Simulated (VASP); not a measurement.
Set up this calculation in VASP 6.6.1, as the native input.

```yaml
Task: single point
Functional: PBE
Potentials_or_basis: VASP PAW PBE potentials, release 64 (B, As)
Cutoff: 500 eV
k_mesh: 15 × 15 × 15
Occupations: fermi-dirac, width 0.02 eV
Spin: no spin polarisation
Dipole_correction: no
Further_INCAR_settings: ALGO = Normal; EDIFF = 1e-06; NBANDS = 11
```

The structure of BAs lies in POSCAR:

```
BAs
1.0
    0.0000000000      2.4046009280      2.4046009280
    2.4046009280      0.0000000000      2.4046009280
    2.4046009280      2.4046009280      0.0000000000
B As
1 1
Direct
    0.0000000000      0.0000000000      0.0000000000
    0.2500000000      0.2500000000      0.2500000000
```

The input as run:

INCAR

```
PREC     = Accurate       # precision mode
ENCUT    = 500            # plane-wave cutoff, eV
EDIFF    = 1E-6           # SCF threshold, eV
ISMEAR   = -1             # smearing method
SIGMA    = 0.02           # smearing width, eV
LREAL    = False          # projectors in reciprocal space
LASPH    = True           # aspherical terms in the spheres
NELM     = 120            # most SCF steps
ALGO     = Normal         # electronic algorithm
ISIF     = 2              # what is computed and relaxed
LWAVE    = False          # write WAVECAR
LCHARG   = True           # write CHGCAR
GGA      = PE             # functional
LELF     = True           # ELF
LVHAR    = True         
NBANDS   = 11             # bands
GGA_COMPAT= False
```

KPOINTS

```
Automatic mesh
0
Gamma
  15 15 15
```

Potentials or basis: VASP PAW PBE potentials, release 64 (B, As).

Run with:

```sh
$ cat potpaw_PBE.64/B/POTCAR potpaw_PBE.64/As/POTCAR > POTCAR
$ mpirun -np 1 vasp_std > vasp.out
```

Results of the run:

```yaml
Pressure: 0.6 GPa
Band_gap_on_the_k_mesh: 1.20 eV (least direct gap 3.25 eV)
```

Caveat: an odd mesh through Γ misses points on the zone boundary, where band edges can lie.

It took 31 s on 1 thread of Intel Xeon 8481C, on a shared host, peak memory 0.18 GiB.
